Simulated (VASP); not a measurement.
MgO, 2 atoms in the cell. It takes space group Pm-3m (No. 221, cubic). Conventional cell: a = 2.623 Å, b = 2.623 Å, c = 2.623 Å, α = 90.00°, β = 90.00°, γ = 90.00°. Mg (site symmetry m-3m) has 8 O at 2.27 Å and 6 Mg at 2.62 Å within 3.0 Å. O (site symmetry m-3m) has 8 Mg at 2.27 Å and 6 O at 2.62 Å within 3.0 Å. 

```yaml
Program: VASP 6.6.1
Task: G0W0 quasiparticle levels
Functional: LDA
Potentials_or_basis: VASP PAW LDA potentials, release 64 (Mg_GW, O_GW)
Cutoff: 500 eV
k_mesh: 4 × 4 × 4
Occupations: gaussian, width 0.01 eV
Spin: no spin polarisation
Dipole_correction: no
GW_scheme: G0W0
GW_iterations: 1
Cutoff_of_the_response_function: 60
Frequency_points: 48
Empty_bands: 30
Further_INCAR_settings: ALGO = EVGW0; EDIFF = 1e-08; NBANDS = 34
```

Potentials or basis: VASP PAW LDA potentials, release 64 (Mg_GW, O_GW).

Run with:

```bash
$ cat potpaw_LDA.64/Mg_GW/POTCAR potpaw_LDA.64/O_GW/POTCAR > POTCAR
$ cp INCAR.step1 INCAR
$ mpirun -np 1 vasp_std > vasp.out
$ cp INCAR.step2 INCAR
$ mpirun -np 1 vasp_std > vasp.out
$ cp INCAR.step3 INCAR
$ mpirun -np 1 vasp_std > vasp.out
```

Hardware: 1 thread of AMD EPYC 7R13 Processor (Zen 3), on a shared host.

Problem. Estimate the wall time of this run.

Solution. Wall time 17 s on 1 thread of AMD EPYC 7R13 Processor (Zen 3), on a shared host, peak memory 0.15 GiB. Counts: k points 10.
